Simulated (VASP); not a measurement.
# PaS (Pm-3m) in VASP: a series of runs

The runs below take PaS through single point, with PBE, r2SCAN.

Everything below comes from runs of VASP 6.6.1. Logs are shortened: lines on timing, memory, paths and dates and some standing lists are left out, and cuts for length are marked.

## (1) The cell of the first run

It takes space group Pm-3m (No. 221, cubic). Conventional cell: a = 3.430 Å, b = 3.430 Å, c = 3.430 Å, α = 90.00°, β = 90.00°, γ = 90.00°. Within 3.9 Å of Pa (site symmetry m-3m) lie 8 S at 2.97 Å and 6 Pa at 3.43 Å. Within 3.9 Å of S (site symmetry m-3m) lie 8 Pa at 2.97 Å and 6 S at 3.43 Å.

## (2) Single point, PBE, collinear spin

The input, INCAR:

```
SYSTEM = PaS
PREC = Accurate ; ENCUT = 520
EDIFF = 1E-6 ; ISMEAR = 0
SIGMA = 0.05 ; LREAL = .False.
LASPH = .True. ; NELM = 150
ALGO = Normal ; ISIF = 2
LWAVE = .False. ; LCHARG = .False.
ISPIN = 2 ; MAGMOM = 2 0
LORBIT = 11 ; LMAXMIX = 6
GGA = PE ; NBANDS = 20
```

The input, KPOINTS:

```
Automatic mesh
0
Gamma
  6 6 6
  0 0 0
```

The input, POSCAR:

```
PaS
1.0
    3.4299937101      0.0000000000      0.0000000000
    0.0000000000      3.4299937101      0.0000000000
    0.0000000000      0.0000000000      3.4299937101
Pa S
1 1
Direct
    0.0000000000      0.0000000000      0.0000000000
    0.5000000000      0.5000000000      0.5000000000
```

Potentials or basis: VASP PAW PBE potentials, release 64 (Pa, S).

Started as:

```sh
$ cat potpaw_PBE.64/Pa/POTCAR potpaw_PBE.64/S/POTCAR > POTCAR
$ mpirun -np 1 vasp_std > vasp.out
```

OUTCAR:

```text
SYSTEM = PaS
   PREC = Accurate
   ENCUT = 520
   EDIFF = 1E-6
   ISMEAR = 0
   LREAL = .False.
   LASPH = .True.
   NELM = 150
   ISIF = 2
   ISPIN = 2
   LORBIT = 11
   GGA = PE

 ion  position               nearest neighbor table
   1  0.000  0.000  0.000-   2 2.97   2 2.97   2 2.97   2 2.97   2 2.97   2 2.97   2 2.97   2 2.97

   2  0.500  0.500  0.500-   1 2.97   1 2.97   1 2.97   1 2.97   1 2.97   1 2.97   1 2.97   1 2.97

  LATTYP: Found a simple cubic cell.
 ALAT       =     3.4299937101

  Lattice vectors:

 A1 = (   3.4299937101,   0.0000000000,   0.0000000000)
 A2 = (   0.0000000000,   3.4299937101,   0.0000000000)
 A3 = (   0.0000000000,   0.0000000000,   3.4299937101)

Analysis of symmetry for initial positions (statically):
=====================================================================
 Subroutine PRICEL returns:
 Original cell was already a primitive cell.

 Routine SETGRP: Setting up the symmetry group for a
 simple cubic supercell.

 Subroutine GETGRP returns: Found 48 space group operations
 (whereof 48 operations were pure point group operations)
 out of a pool of 48 trial point group operations.

The static configuration has the point symmetry O_h .

Analysis of symmetry for dynamics (positions and initial velocities):
=====================================================================
 Subroutine PRICEL returns:
 Original cell was already a primitive cell.

 Routine SETGRP: Setting up the symmetry group for a
 simple cubic supercell.

 Subroutine GETGRP returns: Found 48 space group operations
 (whereof 48 operations were pure point group operations)
 out of a pool of 48 trial point group operations.

The dynamic configuration has the point symmetry O_h .

Analysis of structural, dynamic, and magnetic symmetry:
=====================================================================
 Subroutine PRICEL returns:
 Original cell was already a primitive cell.

 Routine SETGRP: Setting up the symmetry group for a
 simple cubic supercell.

 Subroutine GETGRP returns: Found 48 space group operations
 (whereof 48 operations were pure point group operations)
 out of a pool of 48 trial point group operations.

The overall configuration has the point symmetry O_h .

 Subroutine INISYM returns: Found 48 space group operations
 (whereof 48 operations are pure point group operations),
 and found     1 'primitive' translations

[... 110 lines left out ...]
  volume/ion in A,a.u.               =      20.18       136.16
  Fermi-wavevector in a.u.,A,eV,Ry     =   1.273599  2.406753 22.069390  1.622054
  Thomas-Fermi vector in A             =   2.406413
   LORBIT       =     11    0 simple, 1 ext, 2 COOP (PROOUT), +10 PAW based schemes
   GGA     = PE    functional components
   LHFCALC =     F    Hartree Fock is set to
   AEXX    =    0.0000 exact exchange contribution
   IVDW    =     0    specifies the selected vdW correction
   LEPSILON=     F    determine dielectric tensor
   LRPA    =     F    only Hartree local field effects (RPA)
 spin polarized calculation
 Gauss-broadening in eV      SIGMA  =   0.05
  energy-cutoff  :      520.00
  volume of cell :       40.35
 maximum number of plane-waves:      1108
 NGX is ok and might be reduce to    28
   NGX = 13   NGY = 13   NGZ = 13

 number of electron      19.0000002 magnetization       0.7802294

 Free energy of the ion-electron system (eV)
  ---------------------------------------------------
  ext. energy  EPLUGINS =         0.00000000
  ---------------------------------------------------
  free energy    TOTEN  =       -15.84878620 eV

  energy without entropy =      -15.84424633  energy(sigma->0) =      -15.84651626

 E-fermi :  12.0263     XC(G=0): -11.7658

 val. band max:       12.0015829927   @ k =   0.3333   0.0000   0.0000
 cond. band min:      12.0378242415   @ k =   0.5000   0.1667   0.0000
 fundamental gap:      0.0362412488
 Fermi energy:        12.0263044500

 spin component 1

 k-point     1 :       0.0000    0.0000    0.0000
  band No.  band energies     occupation
      1     -30.5706      1.00000
      2      -6.4434      1.00000
      3      -6.4434      1.00000
      4      -6.4434      1.00000
      5      -3.1847      1.00000
      6       8.8240      1.00000
[... 436 lines left out ...]
      6       4.8130      1.00000
[... 12 lines left out ...]
     19      18.9311      0.00000
     20      18.9311      0.00000
 Fermi energy:        12.0263044500

 spin component 2

 k-point     1 :       0.0000    0.0000    0.0000
  band No.  band energies     occupation
      1     -30.1987      1.00000
      2      -6.1583      1.00000
      3      -6.1583      1.00000
      4      -6.1583      1.00000
      5      -3.1610      1.00000
      6       8.8884      1.00000
[... 449 lines left out ...]
     19      19.0691      0.00000
     20      19.0691      0.00000

------------------------ aborting loop because EDIFF is reached ----------------------------------------

  FORCE on cell =-STRESS in cart. coord.  units (eV):
  Direction    XX          YY          ZZ          XY          YZ          ZX
  --------------------------------------------------------------------------------------
  -------------------------------------------------------------------------------------
  Total       -0.7149868     -0.7149868     -0.7149868     -0.0000000      0.0000000     -0.0000000
  in kB      -28.3875960    -28.3875960    -28.3875960     -0.0000000      0.0000000     -0.0000000
  external PRESSURE =     -28.3875960 kB  Pullay stress =       0.0000000 kB

 VOLUME and BASIS-vectors are now :
 -----------------------------------------------------------------------------
  energy-cutoff  :      520.00
  volume of cell :       40.35
      direct lattice vectors                 reciprocal lattice vectors
     3.429993710  0.000000000  0.000000000     0.291545724  0.000000000  0.000000000
     0.000000000  3.429993710  0.000000000     0.000000000  0.291545724  0.000000000
     0.000000000  0.000000000  3.429993710     0.000000000  0.000000000  0.291545724

 POSITION                                       TOTAL-FORCE (eV/Angst)
 -----------------------------------------------------------------------------------
      0.00000      0.00000      0.00000         0.000000      0.000000      0.000000
      1.71500      1.71500      1.71500         0.000000      0.000000      0.000000
 -----------------------------------------------------------------------------------
    total drift:                               -0.000000      0.000000      0.000000

  FREE ENERGIE OF THE ION-ELECTRON SYSTEM (eV)
  ---------------------------------------------------
  free  energy   TOTEN  =       -15.8487861972 eV

  energy  without entropy=      -15.8442463270  energy(sigma->0) =      -15.84651626

 total charge

# of ion       s       p       d       f       tot
--------------------------------------------------
    1        2.162   5.835   1.354   1.386  10.738
    2        1.316   2.386   0.000   0.000   3.702
--------------------------------------------------
tot          3.478   8.221   1.354   1.386  14.440

 magnetization (x)

# of ion       s       p       d       f       tot
--------------------------------------------------
    1        0.017   0.018   0.075   0.577   0.688
    2       -0.001  -0.016   0.000   0.000  -0.017
--------------------------------------------------
tot          0.016   0.003   0.075   0.577   0.671
```

stdout:

```text
POSCAR found type information on POSCAR PaS
 POSCAR found :  2 types and       2 ions
 scaLAPACK will be used
 LDA part: xc-table for (Slater+PW92), standard interpolation
 POSCAR, INCAR and KPOINTS ok, starting setup
 FFT: planning ... GRIDC
 FFT: planning ... GRID_SOFT
 FFT: planning ... GRID
 WAVECAR not read
 entering main loop
```

Run time: 17 s. Hardware: 1 thread of Intel Xeon 6975P-C (Granite Rapids), shared host; peak memory 0.19 GiB.

What came out:

```
Free energy                                           : -15.8488 eV
Pressure                                              : -2.8 GPa
Net moment                                            : 0.78 μB per cell
Site moments                                          : Pa +0.69; S -0.02 μB
Valence electrons inside the program's atomic spheres : Pa 10.74; S 3.70
```

Levels at points of the mesh, in eV from the Fermi level:
Spin up:
| k point | band 8 | band 9 | band 10 | band 11 | band 12 | band 13 |
| --- | --- | --- | --- | --- | --- | --- |
| (0.00, 0.00, 0.00) | -3.20 | -2.79 | -2.79 | 0.29 | 0.29 | 0.29 |
| (0.50, 0.00, 0.00) | -4.12 | -1.38 | -0.90 | 0.04 | 0.34 | 0.34 |
| (0.50, 0.50, 0.00) | -3.47 | -1.95 | 0.27 | 0.27 | 0.90 | 0.96 |
| (0.50, 0.50, 0.50) | -7.21 | 0.44 | 0.44 | 0.44 | 1.02 | 1.09 |
Spin down:
```
           k point  band 5  band 6  band 7  band 8  band 9  band 10  band 11  band 12  band 13  band 14
(0.00, 0.00, 0.00)  -15.19   -3.14   -3.14   -3.14   -2.49    -2.49     0.62     0.62     0.62     1.21
(0.50, 0.00, 0.00)  -13.06   -7.40   -4.08   -4.08   -1.02    -0.64     0.44     0.68     0.68     0.79
(0.50, 0.50, 0.00)  -14.31   -4.70   -4.70   -3.42   -1.63     0.67     0.67     1.05     1.28     1.28
(0.50, 0.50, 0.50)  -13.50   -7.15   -7.15   -7.15    0.86     0.86     0.86     1.35     1.42     1.42
```

Caveat: spin-orbit coupling is left out, which moves the levels of the heavy elements.

(Continued in part 2 of 2.)
